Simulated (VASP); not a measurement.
# Sc6CoIrC8 (a cell with a defect) in VASP: single point with PBE+U

Aim: the single point of Sc6CoIrC8 (a cell with a defect) with PBE+U.

Program: VASP 6.6.1. These are calculated values, not measurements. Logs are shortened: lines on timing, memory, paths and dates and some standing lists are left out, and cuts for length are marked.

**1. The cell of the first run**

The cell holds a defect, 16 atoms: a = 5.471 Å, b = 6.742 Å, c = 5.468 Å, α = 83.85°, β = 74.98°, γ = 66.13°.

**2. Single point, PBE+U, collinear spin, ferromagnetic start**

Contents of INCAR:

```
SYSTEM = Sc6CoIrC8
ALGO = Normal ; EDIFF = 1E-6
ENCUT = 520 ; GGA = PE
ISIF = 2 ; ISMEAR = -1
ISPIN = 2 ; LASPH = .True.
LCHARG = .False. ; LDAU = .True.
LDAUJ = 0 0 0.44 0 ; LDAUL = -1 -1 2 -1
LDAUPRINT = 1 ; LDAUTYPE = 1
LDAUU = 0 0 7.73 0 ; LMAXMIX = 4
LORBIT = 11 ; LREAL = Auto
LWAVE = .False. ; MAGMOM = 0 0 0 0 0 0 0 0 0 0 0 0 0 0 3 1
NBANDS = 76 ; NELECT = 115.0
NELM = 150 ; PREC = Accurate
SIGMA = 0.1
```

Contents of KPOINTS:

```
Automatic mesh
0
Gamma
  4 3 4
  0.5 0 0.5
```

Contents of POSCAR:

```
Sc6CoIrC8
1.0
    5.4706070000      0.0030310000      0.0160310000
    2.7319900000     -6.1638990000      0.0004810000
    1.4326360000     -0.0058450000     -5.2766000000
C Sc Co Ir
8 6 1 1
Direct
    0.2875820000      0.2650650000      0.9192200000
    0.4487930000      0.2615230000      0.0889390000
    0.7102310000      0.7406830000      0.0860720000
    0.5488790000      0.7376240000      0.9149770000
    0.0420790000      0.7493260000      0.4029110000
    0.2129380000      0.7496180000      0.5784690000
    0.9594130000      0.2541270000      0.5758820000
    0.7850990000      0.2605590000      0.4243580000
    0.1881440000      0.6224090000      0.9929680000
    0.8064420000      0.3783400000      0.0012590000
    0.3023160000      0.3858920000      0.4940700000
    0.6976520000      0.6095560000      0.5123290000
    0.7579220000      0.0063980000      0.7612010000
    0.2268310000      0.0073050000      0.2377880000
    0.2612380000      0.0044340000      0.7294690000
    0.7285900000      0.0020940000      0.2645380000
```

Potentials or basis: VASP PAW PBE potentials, release 64 (C, Sc_sv, Co, Ir).

Command:

```console
cat potpaw_PBE.64/C/POTCAR potpaw_PBE.64/Sc_sv/POTCAR potpaw_PBE.64/Co/POTCAR potpaw_PBE.64/Ir/POTCAR > POTCAR
mpirun -np 1 vasp_std > vasp.out
```

OUTCAR:

```text
SYSTEM = Sc6CoIrC8
   EDIFF = 1E-6
   ENCUT = 520
   GGA = PE
   ISIF = 2
   ISMEAR = -1
   ISPIN = 2
   LASPH = .True.
   LORBIT = 11
   LREAL = Auto
   NELECT = 115.0
   NELM = 150
   PREC = Accurate

 ion  position               nearest neighbor table
   1  0.288  0.265  0.919-   2 1.43  15 2.20   9 2.30  10 2.36  11 2.37  14 2.38  13 2.44
   2  0.449  0.262  0.089-   1 1.43  16 2.14  11 2.28  10 2.31   9 2.35  13 2.40  14 2.44
   3  0.710  0.741  0.086-   4 1.45  16 2.15   9 2.33  10 2.35  12 2.40  13 2.43  14 2.50
   4  0.549  0.738  0.915-   3 1.45  15 2.21  12 2.27  10 2.33   9 2.33  14 2.45  13 2.48
   5  0.042  0.749  0.403-   6 1.50  16 2.11   9 2.31  14 2.34  12 2.35  11 2.36  13 2.50
   6  0.213  0.750  0.578-   5 1.50  15 2.12   9 2.33  12 2.37  11 2.37  13 2.41  14 2.42
   7  0.959  0.254  0.576-   8 1.40  15 2.11  12 2.28  11 2.31  13 2.36  14 2.37  10 2.38
   8  0.785  0.261  0.424-   7 1.40  16 2.19  12 2.28  10 2.35  14 2.36  11 2.36  13 2.40
   9  0.188  0.622  0.993-   1 2.30   5 2.31   6 2.33   4 2.33   3 2.33   2 2.35  15 2.93  16 2.96
                            11 3.10  11 3.10  10 3.12  13 3.12  10 3.13  14 3.15  12 3.28  12 3.38
  10  0.806  0.378  0.001-   2 2.31   4 2.33   3 2.35   8 2.35   1 2.36   7 2.38  16 2.91  15 2.93
                            12 3.02  14 3.07  13 3.08   9 3.12   9 3.13  12 3.15  11 3.31  11 3.35
  11  0.302  0.386  0.494-   2 2.28   7 2.31   5 2.36   8 2.36   6 2.37   1 2.37  15 2.82  16 2.83
                            12 3.01   9 3.10   9 3.10  12 3.12  14 3.25  13 3.29  10 3.31  10 3.35
  12  0.698  0.610  0.512-   4 2.27   8 2.28   7 2.28   5 2.35   6 2.37   3 2.40  15 2.87  16 2.89
                            11 3.01  10 3.02  11 3.12  10 3.15   9 3.28  13 3.29   9 3.38  14 3.41
  13  0.758  0.006  0.761-   7 2.36   8 2.40   2 2.40   6 2.41   3 2.43   1 2.44   4 2.48   5 2.50
                            15 2.71  16 2.71  16 2.77  15 2.77  10 3.08   9 3.12  11 3.29  12 3.29
  14  0.227  0.007  0.238-   5 2.34   8 2.36   7 2.37   1 2.38   6 2.42   2 2.44   4 2.45   3 2.50
                            16 2.71  15 2.74  15 2.74  16 2.77  10 3.07   9 3.15  11 3.25  13 3.31
  15  0.261  0.004  0.729-   7 2.11   6 2.12   1 2.20   4 2.21  13 2.71  14 2.74  14 2.74  13 2.77
                            11 2.82  12 2.87  10 2.93   9 2.93  16 3.10
  16  0.729  0.002  0.265-   5 2.11   2 2.14   3 2.15   8 2.19  14 2.71  13 2.71  13 2.77  14 2.77
                            11 2.83  12 2.89  10 2.91   9 2.96  15 3.10

  Warning from LATTYP: Got some problem with cell dimensions!
  Tried to take original basis but could not verify dimensions!
  LATTYP: Found a triclinic cell.
 ALAT       =     8.2350221126
 B/A-ratio  =     1.4973657411
 C/A-ratio  =     0.6639485387
 COS(alpha) =     0.0021075599
 COS(beta)  =     0.5794342739
 COS(gamma) =     0.7504459133

  Lattice vectors:

 A1 = (   1.3059810000,   6.1727750000,   5.2921500000)
 A2 = (   0.0066270000,  12.3308290000,   0.0150690000)
 A3 = (  -1.4326360000,   0.0058450000,   5.2766000000)

Analysis of symmetry for initial positions (statically):
=====================================================================
 Subroutine PRICEL returns:
 Original cell was already a primitive cell.

 Routine SETGRP: Setting up the symmetry group for a
 triclinic supercell.

 Subroutine GETGRP returns: Found  1 space group operations
 (whereof  1 operations were pure point group operations)
 out of a pool of  2 trial point group operations.

The static configuration has the point symmetry C_1 .

Analysis of symmetry for dynamics (positions and initial velocities):
=====================================================================
 Subroutine PRICEL returns:
 Original cell was already a primitive cell.

 Routine SETGRP: Setting up the symmetry group for a
 triclinic supercell.

 Subroutine GETGRP returns: Found  1 space group operations
 (whereof  1 operations were pure point group operations)
 out of a pool of  2 trial point group operations.

The dynamic configuration has the point symmetry C_1 .

Analysis of structural, dynamic, and magnetic symmetry:
=====================================================================
 Subroutine PRICEL returns:
[... 173 lines left out ...]
  volume of cell :      178.11
 maximum number of plane-waves:      4817
 NGX is ok and might be reduce to    42
   NGX = 21   NGY = 25   NGZ = 21

atom =  15  type =  3  l = 2

 onsite density matrix

spin component  1

  0.9198  0.0006 -0.0008 -0.0017 -0.0006
  0.0006  0.9224  0.0010  0.0006 -0.0002
 -0.0008  0.0010  0.9255  0.0137  0.0143
 -0.0017  0.0006  0.0137  0.9405  0.0042
 -0.0006 -0.0002  0.0143  0.0042  0.9339

spin component  2

  0.4092  0.3652 -0.0001 -0.0067  0.0060
  0.3652  0.6159 -0.0016 -0.0005 -0.0076
 -0.0001 -0.0016  0.6852 -0.3264 -0.1304
 -0.0067 -0.0005 -0.3264  0.3493 -0.2513
  0.0060 -0.0076 -0.1304 -0.2513  0.8002

 occupancies and eigenvectors

  o =  0.0445  v =  0.0000  0.0000  0.0000  0.0000  0.0000  0.0066  0.0025  0.4808  0.8038  0.3502      0.0000  0.0000  0.0000  0.0000  0.0000  0.0000  0.0000  0.0000  0.0000  0.0000
  o =  0.1328  v =  0.0000  0.0000  0.0000  0.0000  0.0000  0.7975 -0.6032 -0.0030  0.0030 -0.0134      0.0000  0.0000  0.0000  0.0000  0.0000  0.0000  0.0000  0.0000  0.0000  0.0000
  o =  0.8738  v =  0.0000  0.0000  0.0000  0.0000  0.0000  0.0478  0.0585 -0.8326  0.2963  0.4618      0.0000  0.0000  0.0000  0.0000  0.0000  0.0000  0.0000  0.0000  0.0000  0.0000
  o =  0.8923  v =  0.0000  0.0000  0.0000  0.0000  0.0000 -0.6014 -0.7954 -0.0606  0.0282  0.0356      0.0000  0.0000  0.0000  0.0000  0.0000  0.0000  0.0000  0.0000  0.0000  0.0000
  o =  0.9119  v =  0.0178  0.0682 -0.8188  0.3219  0.4700  0.0000  0.0000  0.0000  0.0000  0.0000      0.0000  0.0000  0.0000  0.0000  0.0000  0.0000  0.0000  0.0000  0.0000  0.0000
  o =  0.9164  v =  0.0000  0.0000  0.0000  0.0000  0.0000  0.0095 -0.0095  0.2681 -0.5151  0.8140      0.0000  0.0000  0.0000  0.0000  0.0000  0.0000  0.0000  0.0000  0.0000  0.0000
  o =  0.9195  v = -0.9680  0.2395 -0.0234 -0.0701  0.0093  0.0000  0.0000  0.0000  0.0000  0.0000      0.0000  0.0000  0.0000  0.0000  0.0000  0.0000  0.0000  0.0000  0.0000  0.0000
  o =  0.9226  v = -0.2411 -0.9676 -0.0554  0.0448  0.0223  0.0000  0.0000  0.0000  0.0000  0.0000      0.0000  0.0000  0.0000  0.0000  0.0000  0.0000  0.0000  0.0000  0.0000  0.0000
  o =  0.9330  v =  0.0435 -0.0337  0.1511 -0.6696  0.7251  0.0000  0.0000  0.0000  0.0000  0.0000      0.0000  0.0000  0.0000  0.0000  0.0000  0.0000  0.0000  0.0000  0.0000  0.0000
  o =  0.9553  v = -0.0508  0.0234  0.5505  0.6641  0.5028  0.0000  0.0000  0.0000  0.0000  0.0000      0.0000  0.0000  0.0000  0.0000  0.0000  0.0000  0.0000  0.0000  0.0000  0.0000

 number of electron     115.0000005 magnetization       1.3895029

 Free energy of the ion-electron system (eV)
  ---------------------------------------------------
  ext. energy  EPLUGINS =         0.00000000
  ---------------------------------------------------
  free energy    TOTEN  =      -136.67121036 eV

  energy without entropy =     -136.52800728  energy(sigma->0) =     -136.59960882

 E-fermi :   7.0728     XC(G=0): -12.0547

 val. band max:        7.0658643070   @ k =  -0.1250   0.3333   0.1250
 cond. band min:       7.1017749225   @ k =  -0.3750  -0.0000   0.3750
 fundamental gap:      0.0359106155
 Fermi energy:         7.0727639363

 spin component 1

 k-point     1 :       0.1250    0.0000    0.1250
  band No.  band energies     occupation
      1     -41.7887      1.00000
      2     -41.7041      1.00000
      3     -41.6798      1.00000
      4     -41.5991      1.00000
      5     -41.5495      1.00000
      6     -41.5394      1.00000
[... 1717 lines left out ...]
     68       9.8423      0.00000
     69       9.9862      0.00000
 Fermi energy:         7.0727639363

 spin component 2

 k-point     1 :       0.1250    0.0000    0.1250
  band No.  band energies     occupation
      1     -41.7935      1.00000
      2     -41.7135      1.00000
      3     -41.6895      1.00000
      4     -41.6166      1.00000
      5     -41.5668      1.00000
      6     -41.5507      1.00000
[... 1717 lines left out ...]
     68      10.1636      0.00000
     69      10.3831      0.00000
 [bands above 69 left out]

------------------------ aborting loop because EDIFF is reached ----------------------------------------

  FORCE on cell =-STRESS in cart. coord.  units (eV):
  Direction    XX          YY          ZZ          XY          YZ          ZX
  --------------------------------------------------------------------------------------
  -------------------------------------------------------------------------------------
  Total        2.3539366     -2.2290016      1.4054769      0.6553027     -0.8951548     -2.2691278
  in kB       21.1742858    -20.0504625     12.6426387      5.8946223     -8.0521555    -20.4114080
  external PRESSURE =       4.5888207 kB  Pullay stress =       0.0000000 kB

 VOLUME and BASIS-vectors are now :
 -----------------------------------------------------------------------------
  energy-cutoff  :      520.00
  volume of cell :      178.11
      direct lattice vectors                 reciprocal lattice vectors
     5.470607000  0.003031000  0.016031000     0.182605206  0.080938932  0.049489009
     2.731990000 -6.163899000  0.000481000     0.000089267 -0.162195394  0.000203904
     1.432636000 -0.005845000 -5.276600000     0.000554787  0.000231118 -0.189365604

 POSITION                                       TOTAL-FORCE (eV/Angst)
 -----------------------------------------------------------------------------------
      3.61431     -1.63834     -4.84562         0.479532      0.053849     -0.369265
      3.29707     -1.61116     -0.46198        -0.743213      0.192520      0.708402
      6.03224     -4.56385     -0.44243        -1.165122     -0.295329      0.612713
      6.32871     -4.55032     -4.81881         1.360553     -0.271334     -1.247115
      2.85457     -4.62100     -2.12497         1.435060      0.130752     -1.847446
      4.04158     -4.62331     -3.04858        -2.037983      0.411100      1.423225
[... 8 lines left out ...]
      2.48631     -0.03080     -3.84493         0.430661      0.219855     -0.157732
      4.37054     -0.01225     -1.38418         0.264286      0.080426      0.131590
 -----------------------------------------------------------------------------------
    total drift:                               -0.006379      0.015555      0.001534

  FREE ENERGIE OF THE ION-ELECTRON SYSTEM (eV)
  ---------------------------------------------------
  free  energy   TOTEN  =      -136.6712103567 eV

  energy  without entropy=     -136.5280072839  energy(sigma->0) =     -136.59960882

 total charge

# of ion       s       p       d       tot
------------------------------------------
    1        0.872   1.554   0.000   2.426
    2        0.869   1.577   0.000   2.447
    3        0.866   1.537   0.000   2.403
    4        0.873   1.543   0.000   2.415
    5        0.863   1.532   0.000   2.395
    6        0.868   1.511   0.000   2.379
[... 8 lines left out ...]
   15        0.410   0.502   7.469   8.382
   16        0.724   0.857   7.028   8.609
--------------------------------------------------
tot         21.343  51.178  21.547  94.068

 magnetization (x)

# of ion       s       p       d       tot
------------------------------------------
    1       -0.002  -0.031   0.000  -0.033
    2        0.000   0.002   0.000   0.002
    3        0.000   0.002   0.000   0.002
    4       -0.003  -0.033   0.000  -0.035
    5        0.000   0.000   0.000   0.000
    6       -0.004  -0.040   0.000  -0.044
[... 8 lines left out ...]
   15        0.018   0.014   1.780   1.812
   16        0.000  -0.011  -0.024  -0.035
--------------------------------------------------
tot          0.001  -0.138   1.665   1.528
```

It took 31 min on 1 thread of AMD EPYC 9R45 (Zen 5), shared host; peak memory 0.59 GiB.

What came out:

```
Free energy                                           : -136.6712 eV
Largest force                                         : 2.520 eV/Å
Net moment                                            : 1.39 μB per cell
Site moments                                          : C -0.03, +0.00, -0.04 (each value once); Sc -0.01, -0.02, -0.03 (each value once); Co +1.81; Ir -0.04 μB
Valence electrons inside the program's atomic spheres : C 2.43, 2.45, 2.40, 2.42, 2.38, 2.47, 2.46 (each value once); Sc 9.61, 9.60, 9.62, 9.64 (each value once); Co 8.38; Ir 8.61
```

Forces on the atoms (eV/Å):
```
C    0.480  0.054 -0.369
C   -0.743  0.193  0.708
C   -1.165 -0.295  0.613
C    1.361 -0.271 -1.247
C    1.435  0.131 -1.847
C   -2.038  0.411  1.423
C   -0.254 -0.361 -0.222
C   -0.633  0.286  0.305
Sc   0.227 -0.152  0.201
Sc   0.608 -0.185  0.072
Sc   0.292  0.027 -0.653
Sc  -0.694 -1.297  0.588
Sc  -0.783  0.541  0.574
Sc   1.213  0.619 -0.120
Co   0.431  0.220 -0.158
Ir   0.264  0.080  0.132
```

Levels at points of the mesh, in eV from the Fermi level:
Spin up:
```
           k point  band 55  band 56  band 57  band 58  band 59  band 60  band 61  band 62
(0.12, 0.00, 0.12)    -1.12    -1.00    -0.44    -0.18     0.09     0.18     0.67     1.16
```
Spin down:
| k point | band 54 | band 55 | band 56 | band 57 | band 58 | band 59 | band 60 | band 61 |
| --- | --- | --- | --- | --- | --- | --- | --- | --- |
| (0.12, 0.00, 0.12) | -1.13 | -0.64 | -0.20 | -0.04 | 0.17 | 0.63 | 1.17 | 1.30 |

Eigenvalues of the final occupation matrices:
```
     site  spin  trace               eigenvalues
site 15 d     1   4.64  0.91 0.92 0.92 0.93 0.96
site 15 d     2   2.86  0.04 0.13 0.87 0.89 0.92
```

Caveat: the cell carries a net charge on a neutralising background, which shifts energy and pressure; the cell is charged against a uniform background, so pressure and absolute levels hang on convention; spin-orbit coupling is left out, which moves the levels of the heavy elements; the U is typed as a test and isn't derived for this compound. The state reached can hang on the start; a lower one may exist.
